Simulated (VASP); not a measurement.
Wanted: the native input for a VASP 6.6.1 run.

```
Task                   : relaxation of cell and atoms
Functional             : PBE
Potentials or basis    : VASP PAW PBE potentials, release 64 (Pb_d, O_h)
Cutoff                 : 910 eV
k mesh                 : 12 × 12 × 12
Occupations            : gaussian, width 0.01 eV
Spin                   : no spin polarisation
Dipole correction      : no
Further INCAR settings : ALGO = Normal; EDIFF = 1e-07; IBRION = 2; EDIFFG = -0.01; NSW = 100; ISIF = 3
```

The structure of PbO2 lies in POSCAR:

```
PbO2
1.0
    1.7189456660      0.9924337430      4.5306621427
   -1.7189456660      0.9924337430      4.5306621427
    0.0000000000     -1.9848674860      4.5306621427
Pb O
1 2
Direct
    0.0000000000      0.0000000000      0.0000000000
    0.2565400605      0.2565400605      0.2565400605
    0.7434599395      0.7434599395      0.7434599395
```

This cell differs from its parent crystal: atoms taken out.

These files were run (other wordings do the same):

INCAR

```
  PREC = Accurate
  ENCUT = 910
  EDIFF = 1E-7
  ISMEAR = 0
  SIGMA = 0.01
  LREAL = F
  LASPH = T
  NELM = 120
  ALGO = Normal
  ISIF = 3
  LWAVE = F
  LCHARG = F
  GGA = PE
  IBRION = 2
  NSW = 100
  EDIFFG = -0.01
  GGA_COMPAT = F
  NELMIN = 4
```

KPOINTS

```
Automatic mesh
0
Gamma
  12 12 12
```

Potentials or basis: VASP PAW PBE potentials, release 64 (Pb_d, O_h).

The run is started by

```sh
$ cat potpaw_PBE.64/Pb_d/POTCAR potpaw_PBE.64/O_h/POTCAR > POTCAR
$ mpirun -np 1 vasp_std > vasp.out
```

Results of the run:

```yaml
Relaxed_volume: 15.10 Å³/atom
Relaxed_cell: a = 4.824 Å, b = 4.824 Å, c = 4.824 Å, α = 41.91°, β = 41.91°, γ = 41.91°
Space_group_after_relaxing_to_0.1_Å: R-3m (No. 166)
Energy_gained_by_relaxing: 0.7 meV/atom
Ionic_steps: 13
Pressure_after_relaxing: 0.0 GPa
Band_gap_on_the_k_mesh: 0.06 eV (least direct gap 0.10 eV)
```

Caveat: the cell differs from its parent crystal (atoms taken out); spin-orbit coupling is left out, which moves the levels of the heavy elements.

Run time: 110 min on 1 thread of Intel(R) Xeon(R) 6975P-C (Granite Rapids) (shared host), peak memory 0.61 GiB.
